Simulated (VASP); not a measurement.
# Sc (Im-3m) in VASP: further runs, part 2 of 2

VASP 6.6.1. The steps go on from the part before.

**4. Single point, PBE**

Input file INCAR:

```
  ALGO = Normal
  EDIFF = 1E-6
  ENCUT = 520
  GGA = PE
  ISIF = 2
  ISMEAR = -1
  LASPH = True
  LCHARG = False
  LREAL = False
  LWAVE = False
  NBANDS = 12
  NELM = 100
  PREC = Accurate
  SIGMA = 0.05
```

Input file KPOINTS:

```
k-points
0
Gamma
  13 13 13
```

Input file POSCAR:

```
Sc
1.0
   -1.8387250820      1.8387250820      1.8387250820
    1.8387250820     -1.8387250820      1.8387250820
    1.8387250820      1.8387250820     -1.8387250820
Sc
1
Direct
    0.0000000000      0.0000000000      0.0000000000
```

Potentials or basis: VASP PAW PBE potentials, release 64 (Sc_sv).

Run with:

```sh
$ cat potpaw_PBE.64/Sc_sv/POTCAR > POTCAR
$ mpirun -np 1 vasp_std > vasp.out
```

Wall time 18 s (1 thread of AMD EPYC 7R13 (Zen 3), shared host); peak memory 0.12 GiB.

Results (log left out):

| Quantity | Value |
| --- | --- |
| Free energy | -6.1553 eV |
| Pressure | 0.0 GPa |
| Band gap on the k mesh | zero (an odd number of electrons rules out a gap without spin polarisation) |

Levels at points of the mesh, in eV from the Fermi level:
| k point | band 3 | band 4 | band 5 | band 6 | band 7 | band 8 |
| --- | --- | --- | --- | --- | --- | --- |
| (0.00, 0.00, 0.00) | -28.03 | -28.03 | -5.22 | 1.44 | 1.44 | 1.44 |

**5. Relaxation of cell and atoms, PBE**

This run uses another cell than the first one, of 22.23 Å³/atom.

Input file INCAR:

```
PREC = Accurate
ENCUT = 600
EDIFF = 1E-6
ISMEAR = -1
SIGMA = 0.05
LREAL = False
LASPH = True
NELM = 80
ALGO = Normal
ISIF = 3
LWAVE = False
LCHARG = False
GGA = PE
IBRION = 2
NSW = 100
EDIFFG = -0.005
```

Input file KPOINTS:

```
regular mesh
0
Gamma
  13 13 13
```

Input file POSCAR:

```
Sc
1.0
   -1.7712839881      1.7712839881      1.7712839881
    1.7712839881     -1.7712839881      1.7712839881
    1.7712839881      1.7712839881     -1.7712839881
Sc
1
Direct
    0.0000000000      0.0000000000      0.0000000000
```

Run with:

```sh
$ cat potpaw_PBE.64/Sc_sv/POTCAR > POTCAR
$ mpirun -np 1 vasp_std > vasp.out
```

Run time: 53 s. Hardware: 1 thread of AMD EPYC 7R13 (Zen 3), shared host; peak memory 0.15 GiB.

The run converged. Its results:

```yaml
Free_energy: -6.1550 eV
Relaxed_volume: 24.88 Å³/atom
Relaxed_cell: a = 3.185 Å, b = 3.185 Å, c = 3.185 Å, α = 109.47°, β = 109.47°, γ = 109.47°
Space_group_after_relaxing_to_0.1_Å: Im-3m (No. 229)
Energy_gained_by_relaxing: 55.9 meV/atom
Ionic_steps: 3
Pressure_after_relaxing: 0.0 GPa
Band_gap_on_the_k_mesh: zero (an odd number of electrons rules out a gap without spin polarisation)
```

Step by step:
```csv
step,energy change (eV),largest force (eV/Å),pressure (GPa),volume (Å³)
1,0.0000,0.0000,7.27,22.23
2,-0.0524,0.0000,-1.51,25.63
3,-0.0559,0.0000,0.03,24.88
```

Final structure:
```yaml
crystal:
  lattice:
    - [-1.83908, 1.83908, 1.83908]
    - [1.83908, -1.83908, 1.83908]
    - [1.83908, 1.83908, -1.83908]
  atoms:
    - { symbol: Sc, position: [0.00000, 0.00000, 0.00000] }
```

Levels at points of the mesh, in eV from the Fermi level:
| k point | band 1 | band 2 | band 3 | band 4 | band 5 | band 6 | band 7 | band 8 | band 9 |
| --- | --- | --- | --- | --- | --- | --- | --- | --- | --- |
| (0.00, 0.00, 0.00) | -49.62 | -28.03 | -28.03 | -28.03 | -5.22 | 1.44 | 1.44 | 1.44 | 2.82 |

**6. Single point, PBE, non-collinear spin, zero start, spin-orbit coupling**

Input file INCAR:

```
  PREC = Accurate
  ENCUT = 520
  EDIFF = 1E-6
  ISMEAR = -1
  SIGMA = 0.05
  LREAL = False
  LASPH = True
  NELM = 150
  ALGO = Normal
  ISIF = 2
  LWAVE = False
  LCHARG = False
  LNONCOLLINEAR = True
  MAGMOM = 0 0 0
  LORBIT = 11
  LSORBIT = True
  GGA_COMPAT = False
  LORBMOM = True
  LMAXMIX = 4
  GGA = PE
  NBANDS = 22
```

KPOINTS is that of step 5.

Input file POSCAR:

```
Sc
1.0
   -1.8387250820      1.8387250820      1.8387250820
    1.8387250820     -1.8387250820      1.8387250820
    1.8387250820      1.8387250820     -1.8387250820
Sc
1
Direct
    0.0000000000      0.0000000000      0.0000000000
```

Potentials or basis: VASP PAW PBE potentials, release 64 (Sc_sv).

Run with:

```sh
$ cat potpaw_PBE.64/Sc_sv/POTCAR > POTCAR
$ mpirun -np 1 vasp_ncl > vasp.out
```

OUTCAR:

```text
PREC = Accurate
   ENCUT = 520
   EDIFF = 1E-6
   ISMEAR = -1
   LREAL = False
   LASPH = True
   NELM = 150
   ISIF = 2
   LNONCOLLINEAR = True
   LORBIT = 11
   LSORBIT = True
   GGA = PE

 ion  position               nearest neighbor table
   1  0.000  0.000  0.000-

  LATTYP: Found a body centered cubic cell.
 ALAT       =     3.6774501640

  Lattice vectors:

 A1 = (  -1.8387250820,   1.8387250820,   1.8387250820)
 A2 = (   1.8387250820,  -1.8387250820,   1.8387250820)
 A3 = (   1.8387250820,   1.8387250820,  -1.8387250820)

Analysis of symmetry for initial positions (statically):
=====================================================================
 Subroutine PRICEL returns:
 Original cell was already a primitive cell.

 Routine SETGRP: Setting up the symmetry group for a
 body centered cubic supercell.

 Subroutine GETGRP returns: Found 48 space group operations
 (whereof 48 operations were pure point group operations)
 out of a pool of 48 trial point group operations.

The static configuration has the point symmetry O_h .

Analysis of symmetry for dynamics (positions and initial velocities):
=====================================================================
 Subroutine PRICEL returns:
 Original cell was already a primitive cell.

 Routine SETGRP: Setting up the symmetry group for a
[... 805 lines left out ...]

  energy  without entropy=       -6.1377277615  energy(sigma->0) =       -6.14834105

 orbital moment (x)

 # of ion     p       d       tot
 ----------------------------------------
  1         0.000   0.000   0.000
 ----------------------------------------
            0.000   0.000   0.000

 orbital moment (y)

 # of ion     p       d       tot
 ----------------------------------------
  1         0.000  -0.000  -0.000
 ----------------------------------------
            0.000  -0.000  -0.000

 orbital moment (z)

 # of ion     p       d       tot
 ----------------------------------------
  1         0.000   0.000   0.000
 ----------------------------------------
            0.000   0.000   0.000

 Spin-Orbit-Coupling matrix elements

 Ion:    1  E_soc:     -0.0072564
 l=   1
     0.0000000    -0.0011908    -0.0011908
    -0.0011908     0.0000000    -0.0011908
    -0.0011908    -0.0011908     0.0000000
 l=   2
     0.0000000     0.0000008     0.0000000     0.0000008    -0.0000194
     0.0000008     0.0000000    -0.0000146     0.0000008    -0.0000049
     0.0000000    -0.0000146     0.0000000    -0.0000146     0.0000000
     0.0000008     0.0000008    -0.0000146     0.0000000    -0.0000049
    -0.0000194    -0.0000049     0.0000000    -0.0000049     0.0000000
 l=   3
     0.0000000     0.0000000     0.0000000     0.0000000     0.0000000     0.0000000     0.0000000
     0.0000000     0.0000000     0.0000000     0.0000000     0.0000000     0.0000000     0.0000000
     0.0000000     0.0000000     0.0000000     0.0000000     0.0000000     0.0000000     0.0000000
     0.0000000     0.0000000     0.0000000     0.0000000     0.0000000     0.0000000     0.0000000
     0.0000000     0.0000000     0.0000000     0.0000000     0.0000000     0.0000000     0.0000000
     0.0000000     0.0000000     0.0000000     0.0000000     0.0000000     0.0000000     0.0000000
     0.0000000     0.0000000     0.0000000     0.0000000     0.0000000     0.0000000     0.0000000

 total charge

# of ion       s       p       d       tot
------------------------------------------
    1        2.268   6.108   0.980   9.356

 magnetization (x)

# of ion       s       p       d       tot
------------------------------------------
    1       -0.000   0.000   0.000   0.000

 magnetization (y)

# of ion       s       p       d       tot
------------------------------------------
    1        0.000  -0.000   0.000  -0.000

 magnetization (z)

# of ion       s       p       d       tot
------------------------------------------
    1       -0.000  -0.000   0.000  -0.000
```

Wall time 85 s (1 thread of AMD EPYC 7R13 (Zen 3), shared host); peak memory 0.2 GiB.

What came out:

```
Free energy                                           : -6.1590 eV
Pressure                                              : 0.0 GPa
Net moment                                            : 0.00 μB per cell
Valence electrons inside the program's atomic spheres : Sc 9.36
```

Moments on the atoms (μB; x, y, z):
```
Sc  0.00 0.00 0.00
```

**7. The runs side by side**

| task | level | potentials or basis | spin | cell | cutoff (eV) | gap on the mesh (eV) | pressure (GPa) |
| --- | --- | --- | --- | --- | --- | --- | --- |
| single point | PBE | VASP PAW PBE potentials, release 64 (Sc_sv) | off | a = 3.185 Å, angles 109.5°, 1 atom | 520 | none | 0.0 |
| single point | LDA | VASP PAW LDA potentials, release 64 (Sc_sv) | off | a = 3.185 Å, angles 109.5°, 1 atom | 520 | none | -4.6 |
| relaxation of cell and atoms | PBE | VASP PAW PBE potentials, release 64 (Sc_sv) | off | relaxed from a = 3.068 Å, angles 109.5°, 1 atom | 600 | none | 0.0 |
| single point | PBE | VASP PAW PBE potentials, release 64 (Sc_sv) | non-collinear, zero start, SOC | a = 3.185 Å, angles 109.5°, 1 atom | 520 | - | 0.0 |

Alike in all rows: k mesh 13 × 13 × 13; smearing fermi-dirac 0.05 eV.

Caveats: the cell stands under tension (at least some runs).

Absolute energies hang on the potentials; compare differences alone.
